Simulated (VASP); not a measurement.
# CmTe (P6_3/mmc) in VASP: a series of runs

The runs below take CmTe through single point, with PBEsol.

Program: VASP 6.6.1. These are calculated values, not measurements. Logs are shortened: lines on timing, memory, paths and dates and some standing lists are left out, and cuts for length are marked.

## Step 1: The cell of the first run

The structure is hexagonal, space group P6_3/mmc (No. 194). The conventional cell has a = 4.801 Å, b = 4.801 Å, c = 6.691 Å, α = 90.00°, β = 90.00°, γ = 120.00°. Cm (site symmetry -6m2) has 6 Te at 3.24 Å and 6 Cm at 4.34 Å within 4.4 Å. Within 4.3 Å of Te (site symmetry -3m) lie 6 Cm at 3.24 Å and 2 Te at 3.35 Å.

## Step 2: Single point, PBEsol, collinear spin

File INCAR:

```
SYSTEM = CmTe
PREC = Accurate
ENCUT = 520
EDIFF = 1E-6
ISMEAR = 0
SIGMA = 0.05
LREAL = .False.
LASPH = .True.
NELM = 150
ALGO = Normal
ISIF = 2
LWAVE = .False.
LCHARG = .False.
ISPIN = 2
MAGMOM = 7 7 0 0
LORBIT = 11
LMAXMIX = 6
GGA = PS
NBANDS = 36
```

File KPOINTS:

```
Automatic mesh
0
Gamma
  4 4 4
  0 0 0
```

File POSCAR:

```
CmTe
1.0
    4.8007393888      0.0000000000      0.0000000000
   -2.4003696944      4.1575622676      0.0000000000
    0.0000000000      0.0000000000      6.6910553957
Cm Te
2 2
Direct
    0.3333333333      0.6666666667      0.2500000000
    0.6666666667      0.3333333333      0.7500000000
    0.0000000000      0.0000000000      0.0000000000
    0.0000000000      0.0000000000      0.5000000000
```

Potentials or basis: VASP PAW PBE potentials, release 64 (Cm, Te).

Command:

```
$ cat potpaw_PBE.64/Cm/POTCAR potpaw_PBE.64/Te/POTCAR > POTCAR
$ mpirun -np 1 vasp_std > vasp.out
```

OUTCAR:

```text
SYSTEM = CmTe
   PREC = Accurate
   ENCUT = 520
   EDIFF = 1E-6
   ISMEAR = 0
   LREAL = .False.
   LASPH = .True.
   NELM = 150
   ISIF = 2
   ISPIN = 2
   LORBIT = 11
   GGA = PS

 ion  position               nearest neighbor table
   1  0.333  0.667  0.250-   3 3.24   4 3.24   3 3.24   4 3.24   3 3.24   4 3.24
   2  0.667  0.333  0.750-   3 3.24   4 3.24   3 3.24   4 3.24   3 3.24   4 3.24
   3  0.000  0.000  0.000-   1 3.24   2 3.24   1 3.24   2 3.24   2 3.24   1 3.24   4 3.35   4 3.35

   4  0.000  0.000  0.500-   1 3.24   2 3.24   1 3.24   2 3.24   2 3.24   1 3.24   3 3.35   3 3.35

  LATTYP: Found a hexagonal cell.
 ALAT       =     4.8007393888
 C/A-ratio  =     1.3937551810

  Lattice vectors:

 A1 = (   4.8007393888,   0.0000000000,   0.0000000000)
 A2 = (  -2.4003696944,   4.1575622676,   0.0000000000)
 A3 = (   0.0000000000,   0.0000000000,   6.6910553957)

Analysis of symmetry for initial positions (statically):
=====================================================================
 Subroutine PRICEL returns:
 Original cell was already a primitive cell.

 Routine SETGRP: Setting up the symmetry group for a
 hexagonal supercell.

 Subroutine GETGRP returns: Found 24 space group operations
 (whereof 12 operations were pure point group operations)
 out of a pool of 24 trial point group operations.

The static configuration has the point symmetry D_3d.
 The point group associated with its full space group is D_6h.

Analysis of symmetry for dynamics (positions and initial velocities):
=====================================================================
 Subroutine PRICEL returns:
 Original cell was already a primitive cell.

 Routine SETGRP: Setting up the symmetry group for a
 hexagonal supercell.

 Subroutine GETGRP returns: Found 24 space group operations
 (whereof 12 operations were pure point group operations)
 out of a pool of 24 trial point group operations.

The dynamic configuration has the point symmetry D_3d.
 The point group associated with its full space group is D_6h.

Analysis of structural, dynamic, and magnetic symmetry:
=====================================================================
 Subroutine PRICEL returns:
 Original cell was already a primitive cell.

 Routine SETGRP: Setting up the symmetry group for a
 hexagonal supercell.

 Subroutine GETGRP returns: Found 24 space group operations
 (whereof 12 operations were pure point group operations)
 out of a pool of 24 trial point group operations.

The overall configuration has the point symmetry D_3d.
 The point group associated with its full space group is D_6h.

 Subroutine INISYM returns: Found 24 space group operations
 (whereof 12 operations are pure point group operations),
 and found     1 'primitive' translations

----------------------------------------------------------------------------------------

                                     Primitive cell

  volume of cell :     133.5493

  direct lattice vectors                    reciprocal lattice vectors
     4.800739389  0.000000000  0.000000000     0.208301247  0.120262781  0.000000000
    -2.400369694  4.157562268  0.000000000     0.000000000  0.240525562  0.000000000
     0.000000000  0.000000000  6.691055396     0.000000000  0.000000000  0.149453254

  length of vectors
     4.800739389  4.800739389  6.691055396     0.240525562  0.240525562  0.149453254

  position of ions in fractional coordinates (direct lattice)
     0.333333333  0.666666667  0.250000000
     0.666666667  0.333333333  0.750000000
     0.000000000  0.000000000  0.000000000
     0.000000000  0.000000000  0.500000000

  ion indices of the primitive-cell ions
   primitive index   ion index
                 1           1
                 2           2
                 3           3
                 4           4

----------------------------------------------------------------------------------------

 KPOINTS: Automatic mesh

Automatic generation of k-mesh.
 Grid dimensions read from file:
 generate k-points for:    4    4    4

 Generating k-lattice:

  Cartesian coordinates                     Fractional coordinates (reciprocal lattice)
     0.052075312  0.030065695  0.000000000     0.250000000 -0.000000000  0.000000000
     0.000000000  0.060131390  0.000000000     0.000000000  0.250000000  0.000000000
     0.000000000  0.000000000  0.037363313     0.000000000  0.000000000  0.250000000

  Length of vectors
     0.060131390  0.060131390  0.037363313

  Shift w.r.t. Gamma in fractional coordinates (k-lattice)
     0.000000000  0.000000000  0.000000000

 Subroutine IBZKPT returns following result:
 ===========================================

 Found     12 irreducible k-points:

 Following reciprocal coordinates:
            Coordinates               Weight
  0.000000  0.000000  0.000000      1.000000
  0.250000 -0.000000  0.000000      6.000000
  0.500000 -0.000000  0.000000      3.000000
  0.250000  0.250000  0.000000      6.000000
  0.000000  0.000000  0.250000      2.000000
  0.250000 -0.000000  0.250000     12.000000
  0.500000 -0.000000  0.250000      6.000000
  0.250000  0.250000  0.250000     12.000000
  0.000000  0.000000  0.500000      1.000000
  0.250000 -0.000000  0.500000      6.000000
  0.500000 -0.000000  0.500000      3.000000
  0.250000  0.250000  0.500000      6.000000
   k-points           NKPTS =     12   k-points in BZ     NKDIM =     12   number of bands    NBANDS=     36
   number of dos      NEDOS =    301   number of ions     NIONS =      4
   total plane-waves  NPLWV =  64800
   dimension x,y,z NGX =    36 NGY =   36 NGZ =   50
   dimension x,y,z NGXF=    72 NGYF=   72 NGZF=  100
   ions per type =               2   2
   NGX,Y,Z   is equivalent  to a cutoff of  12.47, 12.47, 12.42 a.u.
   NGXF,Y,Z  is equivalent  to a cutoff of  24.93, 24.93, 24.85 a.u.
 SYSTEM =  CmTe
   PREC   = accura    normal or accurate (medium, high low for compatibility)
   ISTART =      0    job   : 0-new  1-cont  2-samecut
   ICHARG =      2    charge: 1-file 2-atom 10-const
   ISPIN  =      2    spin polarized calculation?
   LNONCOLLINEAR =      F non collinear calculations
   LSORBIT =      F    spin-orbit coupling
   LASPH  =      T    aspherical Exc in radial PAW
   ENCUT  =  520.0 eV  38.22 Ry    6.18 a.u.   8.93  8.93 12.44*2*pi/ulx,y,z
   NELM   =    150;   NELMIN=  2; NELMDL= -5     # of ELM steps
   EDIFF  = 0.1E-05   stopping-criterion for ELM
   LREAL  =      F    real-space projection
   EDIFFG = 0.1E-04   stopping-criterion for IOM
   NSW    =      0    number of steps for IOM
   IBRION =     -1    ionic relax: 0-MD 1-quasi-New 2-CG
   NFREE  =      0    steps in history (QN), initial steepest desc. (CG)
   ISIF   =      2    stress and relaxation
   ISYM   =      2    0-nonsym 1-usesym 2-fastsym
   POTIM  = 0.5000    time-step for ionic-motion
   TEBEG  =    0.0;   TEEND  =   0.0 temperature during run
   PSTRESS=    0.0 pullay stress
   NELECT =      48.0000    total number of electrons
   NUPDOWN=      -1.0000    fix difference up-down
   EMIN   =  10.00;   EMAX   =-10.00  energy-range for DOS
[... 5 lines left out ...]
     AMIX     =   0.40;   BMIX     =  1.00
     AMIX_MAG =   1.60;   BMIX_MAG =  1.00
  volume/ion in A,a.u.               =      33.39       225.31
  Fermi-wavevector in a.u.,A,eV,Ry     =   1.163969  2.199582 18.433496  1.354824
  Thomas-Fermi vector in A             =   2.300512
   LORBIT       =     11    0 simple, 1 ext, 2 COOP (PROOUT), +10 PAW based schemes
   GGA     = PS    functional components
   LHFCALC =     F    Hartree Fock is set to
   AEXX    =    0.0000 exact exchange contribution
   IVDW    =     0    specifies the selected vdW correction
   LEPSILON=     F    determine dielectric tensor
   LRPA    =     F    only Hartree local field effects (RPA)
 spin polarized calculation
 Gauss-broadening in eV      SIGMA  =   0.05
  energy-cutoff  :      520.00
  volume of cell :      133.55
 maximum number of plane-waves:      3631
 NGX is ok and might be reduce to    36
   NGX = 17   NGY = 17   NGZ = 25

 number of electron      48.0000001 magnetization       9.0248373

 number of electron      48.0000000 magnetization      13.7452080

 Free energy of the ion-electron system (eV)
  ---------------------------------------------------
  ext. energy  EPLUGINS =         0.00000000
  ---------------------------------------------------
  free energy    TOTEN  =       -46.47125291 eV

  energy without entropy =      -46.46417188  energy(sigma->0) =      -46.46771239

 E-fermi :   8.0303     XC(G=0):  -9.9275

 val. band max:        8.0180712243   @ k =   0.2500  -0.0000   0.5000
 cond. band min:       8.0548366895   @ k =   0.2500   0.2500   0.5000
 fundamental gap:      0.0367654651
 Fermi energy:         8.0303143237

 spin component 1

 k-point     1 :       0.0000    0.0000    0.0000
  band No.  band energies     occupation
      1     -44.6534      1.00000
      2     -44.6505      1.00000
      3     -14.6302      1.00000
      4     -14.5576      1.00000
      5     -14.5576      1.00000
      6     -14.5330      1.00000
[... 457 lines left out ...]
     35       9.5758      0.00000
     36       9.5758      0.00000
 Fermi energy:         8.0303143237

 spin component 2

 k-point     1 :       0.0000    0.0000    0.0000
  band No.  band energies     occupation
      1     -41.0751      1.00000
      2     -41.0712      1.00000
      3     -12.0874      1.00000
      4     -11.9545      1.00000
      5     -11.9545      1.00000
      6     -11.9249      1.00000
[... 457 lines left out ...]
     35      10.5196      0.00000
     36      10.5196      0.00000

------------------------ aborting loop because EDIFF is reached ----------------------------------------

  FORCE on cell =-STRESS in cart. coord.  units (eV):
  Direction    XX          YY          ZZ          XY          YZ          ZX
  --------------------------------------------------------------------------------------
  -------------------------------------------------------------------------------------
  Total       -7.7257595     -7.7257595      2.9905981     -0.0000000      0.0000000     -0.0000000
  in kB      -92.6851693    -92.6851693     35.8779089     -0.0000000      0.0000000     -0.0000000
  external PRESSURE =     -49.8308099 kB  Pullay stress =       0.0000000 kB

 VOLUME and BASIS-vectors are now :
 -----------------------------------------------------------------------------
  energy-cutoff  :      520.00
  volume of cell :      133.55
      direct lattice vectors                 reciprocal lattice vectors
     4.800739389  0.000000000  0.000000000     0.208301247  0.120262781  0.000000000
    -2.400369694  4.157562268  0.000000000     0.000000000  0.240525562  0.000000000
     0.000000000  0.000000000  6.691055396     0.000000000  0.000000000  0.149453254

 POSITION                                       TOTAL-FORCE (eV/Angst)
 -----------------------------------------------------------------------------------
     -0.00000      2.77171      1.67276         0.000000     -0.000000      0.000000
      2.40037      1.38585      5.01829         0.000000      0.000000      0.000000
      0.00000      0.00000      0.00000        -0.000000      0.000000      0.000000
      0.00000      0.00000      3.34553        -0.000000      0.000000      0.000000
 -----------------------------------------------------------------------------------
    total drift:                               -0.000000      0.000000     -0.000000

  FREE ENERGIE OF THE ION-ELECTRON SYSTEM (eV)
  ---------------------------------------------------
  free  energy   TOTEN  =       -46.4712529059 eV

  energy  without entropy=      -46.4641718767  energy(sigma->0) =      -46.46771239

 total charge

# of ion       s       p       d       f       tot
--------------------------------------------------
    1        2.137   6.198   0.623   7.124  16.082
    2        2.137   6.198   0.623   7.124  16.082
    3        1.360   2.035   0.044   0.000   3.438
    4        1.360   2.035   0.044   0.000   3.438
--------------------------------------------------
tot          6.992  16.466   1.334  14.248  39.041

 magnetization (x)

# of ion       s       p       d       f       tot
--------------------------------------------------
    1        0.028  -0.116   0.138   6.565   6.614
    2        0.028  -0.116   0.138   6.565   6.614
    3        0.001  -0.062   0.004   0.000  -0.057
    4        0.001  -0.062   0.004   0.000  -0.057
--------------------------------------------------
tot          0.057  -0.356   0.284  13.129  13.114
```

Run time: 5.7 min. Hardware: 1 thread of Intel Xeon Platinum 8488C (Sapphire Rapids), shared host; peak memory 0.36 GiB.

What came out:

- Free energy: -46.4713 eV
- Pressure: -5.0 GPa
- Net moment: 13.75 μB per cell
- Site moments: Cm +6.61; Te -0.06 μB
- Valence electrons inside the program's atomic spheres: Cm 16.08; Te 3.44

Levels at points of the mesh, in eV from the Fermi level:
Spin up:
```tsv
k point	band 29	band 30	band 31	band 32	band 33	band 34
(0.00, 0.00, 0.00)	-1.96	-1.11	0.06	0.06	0.08	0.08
(0.50, 0.00, 0.00)	-2.78	-1.44	0.08	0.15	1.21	1.41
(0.00, 0.00, 0.50)	-2.80	-2.80	0.09	0.09	1.33	1.33
(0.50, 0.00, 0.50)	-2.83	-2.83	-0.09	-0.09	1.34	1.34
```
Spin down:
```csv
k point,band 15,band 16,band 17,band 18,band 19,band 20
"(0.00, 0.00, 0.00)",-2.89,-1.09,-0.41,0.10,0.19,0.19
"(0.50, 0.00, 0.00)",-3.35,-0.89,-0.38,0.16,0.22,0.25
"(0.00, 0.00, 0.50)",-3.48,-3.48,-0.17,-0.17,0.27,0.27
"(0.50, 0.00, 0.50)",-3.30,-3.30,-0.14,-0.14,0.32,0.32
```

Caveat: the k points lie up to 0.38 Å⁻¹ apart; the magnetic or orbital state may not be the lowest; the PAW data sets were made with another functional, which shifts forces and pressure a little; spin-orbit coupling is left out, which moves the levels of the heavy elements.

(Continued in part 2 of 2.)
